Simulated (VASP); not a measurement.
# MoS2 (Cm) in VASP: notebook

MoS2 is run at these levels: PBE, r2SCAN; tasks: single point.

All numbers are computed with VASP 6.6.1; they aren't measurements. Logs are shortened: lines on timing, memory, paths and dates and some standing lists are left out, and cuts for length are marked.

## Step 1: The cell of the first run

The structure is monoclinic, space group Cm (No. 8). The conventional cell has a = 5.500 Å, b = 3.302 Å, c = 6.460 Å, α = 90.00°, β = 106.49°, γ = 90.00°. Within 3.4 Å of Mo (site symmetry m) lie 6 S at 2.40 to 2.43 Å and 6 Mo at 3.21 to 3.30 Å. S (site symmetry m) has 3 Mo at 2.40 to 2.43 Å and 7 S at 3.07 to 3.30 Å within 3.4 Å. S (site symmetry m) has 3 Mo at 2.40 to 2.43 Å and 7 S at 3.07 to 3.30 Å within 3.4 Å.

## Step 2: Single point, PBE (uniaxial x strain +4.0%)

Contents of INCAR:

```
SYSTEM = MoS2
PREC     = Accurate       ! precision mode
ENCUT    = 520            ! plane-wave cutoff, eV
EDIFF    = 1E-6           ! SCF threshold, eV
ISMEAR   = -1             ! smearing method
SIGMA    = 0.02           ! smearing width, eV
LREAL    = .FALSE.        ! projectors in reciprocal space
LASPH    = .TRUE.         ! aspherical terms in the spheres
NELM     = 80             ! most SCF steps
ALGO     = Normal         ! electronic algorithm
ISIF     = 2              ! what is computed and relaxed
LWAVE    = .FALSE.        ! write WAVECAR
LCHARG   = .FALSE.        ! write CHGCAR
GGA      = PE             ! functional
NBANDS   = 20             ! bands
```

Contents of KPOINTS:

```
regular mesh
0
G
  10 10 10
  0 0 0
```

Contents of POSCAR:

```
MoS2
1.0
    1.6510943617      0.9165959367      6.1939396871
   -1.6510943617      0.9165959367      6.1939396871
    0.0000000000     -1.8331918734      6.1939396871
Mo S
1 2
Direct
   -0.0014191935     -0.0014191935      0.0028046092
    0.4167964743      0.4167964743      0.4143396204
    0.2512893859      0.2512893859      0.2495224371
```

Potentials or basis: VASP PAW PBE potentials, release 64 (Mo_sv, S).

Launch:

```bash
$ cat potpaw_PBE.64/Mo_sv/POTCAR potpaw_PBE.64/S/POTCAR > POTCAR
$ mpirun -np 1 vasp_std > vasp.out
```

OUTCAR:

```text
SYSTEM = MoS2
   PREC = Accurate
   ENCUT = 520
   EDIFF = 1E-6
   ISMEAR = -1
   LREAL = .FALSE.
   LASPH = .TRUE.
   NELM = 80
   ISIF = 2
   GGA = PE

 ion  position               nearest neighbor table
   1  0.999  0.999  0.003-   3 2.40   2 2.40   2 2.43   2 2.43   3 2.43   3 2.43
   2  0.417  0.417  0.414-   1 2.40   1 2.43   1 2.43
   3  0.251  0.251  0.250-   1 2.40   1 2.43   1 2.43

  LATTYP: Found a base centered monoclinic cell.
 ALAT       =     5.4995756202
 B/A-ratio  =     0.6004442800
 C/A-ratio  =     1.1745499734
 COS(beta)  =    -0.2837966378

  Lattice vectors:

 A1 = (   1.6510943617,   2.7497878101,   0.0000000000)
 A2 = (  -1.6510943617,   2.7497878101,   0.0000000000)
 A3 = (   0.0000000000,  -1.8331918734,   6.1939396871)

Analysis of symmetry for initial positions (statically):
=====================================================================
 Subroutine PRICEL returns:
 Original cell was already a primitive cell.

 Routine SETGRP: Setting up the symmetry group for a
 base centered monoclinic supercell.

 Subroutine GETGRP returns: Found  2 space group operations
 (whereof  2 operations were pure point group operations)
 out of a pool of  4 trial point group operations.

The static configuration has the point symmetry C_1h.

Analysis of symmetry for dynamics (positions and initial velocities):
=====================================================================
 Subroutine PRICEL returns:
 Original cell was already a primitive cell.

 Routine SETGRP: Setting up the symmetry group for a
 base centered monoclinic supercell.

 Subroutine GETGRP returns: Found  2 space group operations
 (whereof  2 operations were pure point group operations)
 out of a pool of  4 trial point group operations.

The dynamic configuration has the point symmetry C_1h.

 Subroutine INISYM returns: Found  2 space group operations
 (whereof  2 operations are pure point group operations),
 and found     1 'primitive' translations

----------------------------------------------------------------------------------------

                                     Primitive cell

  volume of cell :      56.2429

  direct lattice vectors                    reciprocal lattice vectors
     1.651094362  0.916595937  6.193939687     0.302829452  0.181832212  0.053816044
    -1.651094362  0.916595937  6.193939687    -0.302829452  0.181832212  0.053816044
     0.000000000 -1.833191873  6.193939687     0.000000000 -0.363664424  0.053816044

  length of vectors
     6.475426592  6.475426592  6.459526398     0.357302108  0.357302108  0.367624781

  position of ions in fractional coordinates (direct lattice)
     0.998580807  0.998580807  0.002804609
     0.416796474  0.416796474  0.414339620
     0.251289386  0.251289386  0.249522437

  ion indices of the primitive-cell ions
   primitive index   ion index
                 1           1
                 2           2
                 3           3

----------------------------------------------------------------------------------------

 KPOINTS: regular mesh

Automatic generation of k-mesh.
 Grid dimensions read from file:
 generate k-points for:   10   10   10

 Generating k-lattice:

  Cartesian coordinates                     Fractional coordinates (reciprocal lattice)
     0.030282945  0.018183221  0.005381604     0.100000000 -0.000000000 -0.000000000
    -0.030282945  0.018183221  0.005381604    -0.000000000  0.100000000 -0.000000000
     0.000000000 -0.036366442  0.005381604    -0.000000000 -0.000000000  0.100000000

  Length of vectors
     0.035730211  0.035730211  0.036762478

  Shift w.r.t. Gamma in fractional coordinates (k-lattice)
     0.000000000  0.000000000  0.000000000

 Subroutine IBZKPT returns following result:
 ===========================================

 Found    282 irreducible k-points:

 Following reciprocal coordinates:
            Coordinates               Weight
  0.000000  0.000000  0.000000      1.000000
  0.100000 -0.000000  0.000000      4.000000
  0.200000 -0.000000  0.000000      4.000000
  0.300000 -0.000000  0.000000      4.000000
  0.400000 -0.000000  0.000000      4.000000
  0.500000 -0.000000  0.000000      2.000000
[... 16 lines left out ...]
  0.300000  0.300000  0.000000      2.000000
  0.400000  0.300000  0.000000      4.000000
 [... further k-points ...]
   k-points           NKPTS =    282   k-points in BZ     NKDIM =    282   number of bands    NBANDS=     20
   number of dos      NEDOS =    301   number of ions     NIONS =      3
   total plane-waves  NPLWV = 110592
   dimension x,y,z NGX =    48 NGY =   48 NGZ =   48
   dimension x,y,z NGXF=    96 NGYF=   96 NGZF=   96
   ions per type =               1   2
   NGX,Y,Z   is equivalent  to a cutoff of  12.32, 12.32, 12.35 a.u.
   NGXF,Y,Z  is equivalent  to a cutoff of  24.65, 24.65, 24.71 a.u.
 SYSTEM =  MoS2
   PREC   = accura    normal or accurate (medium, high low for compatibility)
   ISTART =      0    job   : 0-new  1-cont  2-samecut
   ICHARG =      2    charge: 1-file 2-atom 10-const
   ISPIN  =      1    spin polarized calculation?
   LNONCOLLINEAR =      F non collinear calculations
   LSORBIT =      F    spin-orbit coupling
   LASPH  =      T    aspherical Exc in radial PAW
   ENCUT  =  520.0 eV  38.22 Ry    6.18 a.u.  12.04 12.04 12.01*2*pi/ulx,y,z
   NELM   =     80;   NELMIN=  2; NELMDL= -5     # of ELM steps
   EDIFF  = 0.1E-05   stopping-criterion for ELM
   LREAL  =      F    real-space projection
   EDIFFG = 0.1E-04   stopping-criterion for IOM
   NSW    =      0    number of steps for IOM
   IBRION =     -1    ionic relax: 0-MD 1-quasi-New 2-CG
   NFREE  =      0    steps in history (QN), initial steepest desc. (CG)
   ISIF   =      2    stress and relaxation
   ISYM   =      2    0-nonsym 1-usesym 2-fastsym
   POTIM  = 0.5000    time-step for ionic-motion
   TEBEG  =    0.0;   TEEND  =   0.0 temperature during run
   PSTRESS=    0.0 pullay stress
   NELECT =      26.0000    total number of electrons
   NUPDOWN=      -1.0000    fix difference up-down
   EMIN   =  10.00;   EMAX   =-10.00  energy-range for DOS
   EFERMI =   0.00;   METHOD = LEGACY
   ISMEAR =    -1;   SIGMA  =   0.02  broadening in eV -4-tet -1-fermi 0-gaus
   EFERMI_NEDOS =   21; number of points for ismear=-14 and -15
   IALGO  =     38    algorithm
   IMIX   =      4    mixing-type and parameters
     AMIX     =   0.40;   BMIX     =  1.00
     AMIX_MAG =   1.60;   BMIX_MAG =  1.00
  volume/ion in A,a.u.               =      18.75       126.52
  Fermi-wavevector in a.u.,A,eV,Ry     =   1.265834  2.392079 21.801085  1.602335
  Thomas-Fermi vector in A             =   2.399066
   LORBIT       =      0    0 simple, 1 ext, 2 COOP (PROOUT), +10 PAW based schemes
   GGA     = PE    functional components
   LHFCALC =     F    Hartree Fock is set to
   AEXX    =    0.0000 exact exchange contribution
   IVDW    =     0    specifies the selected vdW correction
   LEPSILON=     F    determine dielectric tensor
   LRPA    =     F    only Hartree local field effects (RPA)
 non-spin polarized calculation
  energy-cutoff  :      520.00
  volume of cell :       56.24
 maximum number of plane-waves:      1537
   NGX = 23   NGY = 23   NGZ = 23

 number of electron      25.9999999 magnetization

 Free energy of the ion-electron system (eV)
  ---------------------------------------------------
  ext. energy  EPLUGINS =         0.00000000
  ---------------------------------------------------
  free energy    TOTEN  =       -21.78138944 eV

  energy without entropy =      -21.78138944  energy(sigma->0) =      -21.78138944

 E-fermi :   7.3562     XC(G=0): -10.5343

 val. band max:        7.0334524829   @ k =   0.5000   0.5000   0.5000
 cond. band min:       7.7316851533   @ k =  -0.3000   0.3000   0.0000
 fundamental gap:      0.6982326704
 Fermi energy:         7.3561807952

 k-point     1 :       0.0000    0.0000    0.0000
  band No.  band energies     occupation
      1     -54.6629      2.00000
      2     -28.7729      2.00000
      3     -28.6546      2.00000
      4     -28.6011      2.00000
      5      -7.8525      2.00000
      6      -6.2118      2.00000
[... 12 lines left out ...]
     19      14.8276      0.00000
     20      15.2929      0.00000

 k-point     2 :       0.1000   -0.0000    0.0000
  band No.  band energies     occupation
      1     -54.6602      2.00000
      2     -28.7672      2.00000
      3     -28.6785      2.00000
      4     -28.6134      2.00000
      5      -7.7159      2.00000
      6      -6.1733      2.00000
[... 12 lines left out ...]
     19      15.3346      0.00000
     20      15.4692      0.00000

 k-point     3 :       0.2000   -0.0000    0.0000
  band No.  band energies     occupation
      1     -54.6531      2.00000
      2     -28.7522      2.00000
      3     -28.7504      2.00000
      4     -28.6358      2.00000
      5      -7.3372      2.00000
      6      -6.0670      2.00000
[... 12 lines left out ...]
     19      15.4054      0.00000
     20      15.8235      0.00000

 k-point     4 :       0.3000   -0.0000    0.0000
  band No.  band energies     occupation
      1     -54.6443      2.00000
      2     -28.8433      2.00000
      3     -28.7336      2.00000
      4     -28.6579      2.00000
      5      -6.8141      2.00000
      6      -5.9232      2.00000
[... 12 lines left out ...]
     19      14.4185      0.00000
     20      15.0452      0.00000

 k-point     5 :       0.4000   -0.0000    0.0000
  band No.  band energies     occupation
      1     -54.6371      2.00000
      2     -28.9184      2.00000
      3     -28.7185      2.00000
      4     -28.6747      2.00000
      5      -6.3247      2.00000
      6      -5.7965      2.00000
[... 12 lines left out ...]
     19      14.0115      0.00000
     20      14.4557      0.00000
[... 353 lines left out ...]
      6      -5.7150      2.00000
[... 12 lines left out ...]
     19      14.9692      0.00000
     20      15.9509      0.00000

 k-point    22 :      -0.2000    0.2000    0.0000
  band No.  band energies     occupation
      1     -54.6407      2.00000
      2     -28.8503      2.00000
      3     -28.7258      2.00000
      4     -28.6996      2.00000
      5      -6.5821      2.00000
      6      -5.8376      2.00000
[... 12 lines left out ...]
     19      15.0123      0.00000
     20      15.9195      0.00000

 k-point    23 :       0.3000    0.3000    0.0000
  band No.  band energies     occupation
      1     -54.6408      2.00000
      2     -28.8226      2.00000
      3     -28.7284      2.00000
      4     -28.7115      2.00000
      5      -6.7038      2.00000
      6      -5.9070      2.00000
[... 12 lines left out ...]
     19      14.7791      0.00000
     20      15.3809      0.00000

 k-point    24 :       0.4000    0.3000    0.0000
  band No.  band energies     occupation
      1     -54.6355      2.00000
      2     -28.8690      2.00000
      3     -28.7328      2.00000
      4     -28.7174      2.00000
      5      -6.3598      2.00000
      6      -5.8057      2.00000
[... 12 lines left out ...]
     19      14.5712      0.00000
     20      15.2446      0.00000

 [... further k-points ...]

------------------------ aborting loop because EDIFF is reached ----------------------------------------

  FORCE on cell =-STRESS in cart. coord.  units (eV):
  Direction    XX          YY          ZZ          XY          YZ          ZX
  --------------------------------------------------------------------------------------
  -------------------------------------------------------------------------------------
  Total       -2.0477583     -0.1988374      0.8609590      0.0000000     -0.0398161      0.0000000
  in kB      -58.3339306     -5.6642262     24.5259024      0.0000000     -1.1342296      0.0000000
  external PRESSURE =     -13.1574181 kB  Pullay stress =       0.0000000 kB

 VOLUME and BASIS-vectors are now :
 -----------------------------------------------------------------------------
  energy-cutoff  :      520.00
  volume of cell :       56.24
      direct lattice vectors                 reciprocal lattice vectors
     1.651094362  0.916595937  6.193939687     0.302829452  0.181832212  0.053816044
    -1.651094362  0.916595937  6.193939687    -0.302829452  0.181832212  0.053816044
     0.000000000 -1.833191873  6.193939687     0.000000000 -0.363664424  0.053816044

 POSITION                                       TOTAL-FORCE (eV/Angst)
 -----------------------------------------------------------------------------------
      0.00000      1.82545     12.38767         0.000000     -0.024668      0.001932
      0.00000      0.00450      7.72962         0.000000      0.010936      0.077049
      0.00000      0.00324      4.65847         0.000000      0.013732     -0.078981
 -----------------------------------------------------------------------------------
    total drift:                               -0.000000     -0.000080     -0.000037

  FREE ENERGIE OF THE ION-ELECTRON SYSTEM (eV)
  ---------------------------------------------------
  free  energy   TOTEN  =       -21.7813894449 eV

  energy  without entropy=      -21.7813894448  energy(sigma->0) =      -21.78138944
```

It took 13 min on 1 thread of Oxide Virtual Turin-like, shared host; peak memory 0.48 GiB.

Results:

```yaml
Free_energy: -21.7814 eV
Pressure: -1.3 GPa
Largest_force: 0.080 eV/Å
Band_gap_on_the_k_mesh: 0.70 eV (least direct gap 1.62 eV)
```

Forces in eV/Å, atoms in the order of the input:
```
Mo   0.000 -0.025  0.002
S    0.000  0.011  0.077
S    0.000  0.014 -0.079
```

Stress tensor (GPa, compression positive):
```
-5.83  0.00  0.00
 0.00 -0.57 -0.11
 0.00 -0.11  2.45
```

Levels at points of the mesh, in eV from the valence-band top:
| k point | band 11 | band 12 | band 13 | band 14 | band 15 | band 16 |
| --- | --- | --- | --- | --- | --- | --- |
| (0.00, 0.00, 0.00) | -2.36 | -1.20 | -0.98 | 1.70 | 1.90 | 2.05 |
| (0.50, 0.00, 0.00) | -2.30 | -1.77 | -1.52 | 1.23 | 1.75 | 3.22 |
| (0.50, 0.50, 0.00) | -2.67 | -2.26 | -1.24 | 1.26 | 1.87 | 2.78 |
| (0.00, 0.00, 0.50) | -2.21 | -2.09 | -1.32 | 1.30 | 1.77 | 3.18 |
| (0.50, 0.00, 0.50) | -2.81 | -1.92 | -1.38 | 1.19 | 1.82 | 2.86 |
| (0.50, 0.50, 0.50) | -2.53 | -2.32 | 0.00 | 1.78 | 1.93 | 1.98 |

Caveat: the cell differs from its parent crystal (uniaxial x strain +4.0%); the stress differs along the axes, from -6 to 2 GPa.

## Step 3: Single point, r2SCAN (uniaxial x strain +4.0%)

POSCAR is that of step 2.

Contents of INCAR.step1:

```
PREC = Accurate
ENCUT = 520
ISMEAR = 0
SIGMA = 0.01
LREAL = F
LASPH = T
NELM = 60
NBANDS = 20
GGA = PE
ALGO = Normal
EDIFF = 1E-4
LWAVE = T
LCHARG = F
```

Contents of INCAR.step2:

```
PREC = Accurate
ENCUT = 520
EDIFF = 1E-6
ISMEAR = 0
SIGMA = 0.01
LREAL = F
LASPH = T
NELM = 60
ALGO = Normal
ISIF = 2
LWAVE = F
LCHARG = T
METAGGA = R2SCAN
LMIXTAU = T
LELF = T
LVHAR = T
NBANDS = 20
ISTART = 1
```

Contents of KPOINTS:

```
regular mesh
0
Gamma
  10 10 10
```

Potentials or basis: VASP PAW PBE potentials, release 64 (Mo_sv, S).

Launch:

```bash
$ cat potpaw_PBE.64/Mo_sv/POTCAR potpaw_PBE.64/S/POTCAR > POTCAR
$ cp INCAR.step1 INCAR
$ mpirun -np 1 vasp_std > vasp.out
$ cp INCAR.step2 INCAR
$ mpirun -np 1 vasp_std > vasp.out
```

It took 61 min on 1 thread of Oxide Virtual Turin-like, shared host; peak memory 0.52 GiB.

It converged, with:

```yaml
Free_energy: -44.9906 eV
Pressure: -2.5 GPa
Largest_force: 0.051 eV/Å
Band_gap_on_the_k_mesh: 0.76 eV (least direct gap 1.73 eV)
```

Forces on the atoms (eV/Å):
```
Mo   0.000  0.003  0.000
S    0.000 -0.002 -0.051
S    0.000 -0.001  0.051
```

Stress tensor (GPa, compression positive):
```
-6.84  0.00  0.00
 0.00 -1.26 -0.13
 0.00 -0.13  0.55
```

Levels at points of the mesh, in eV from the valence-band top:
```tsv
k point	band 10	band 11	band 12	band 13	band 14	band 15	band 16	band 17
(0.00, 0.00, 0.00)	-2.73	-2.52	-1.31	-1.01	1.82	2.03	2.16	2.49
(0.50, 0.00, 0.00)	-4.14	-2.45	-1.93	-1.58	1.33	1.85	3.42	3.58
(0.50, 0.50, 0.00)	-4.46	-2.84	-2.43	-1.28	1.36	1.96	3.02	3.76
(0.00, 0.00, 0.50)	-4.54	-2.35	-2.26	-1.37	1.40	1.86	3.35	3.45
(0.50, 0.00, 0.50)	-4.07	-2.99	-2.08	-1.44	1.28	1.93	3.10	3.85
(0.50, 0.50, 0.50)	-3.44	-2.70	-2.48	0.00	1.90	2.04	2.12	2.37
```

Caveat: the cell differs from its parent crystal (uniaxial x strain +4.0%); the stress differs along the axes, from -7 to 1 GPa; the PAW data sets were made with another functional, which shifts forces and pressure a little.
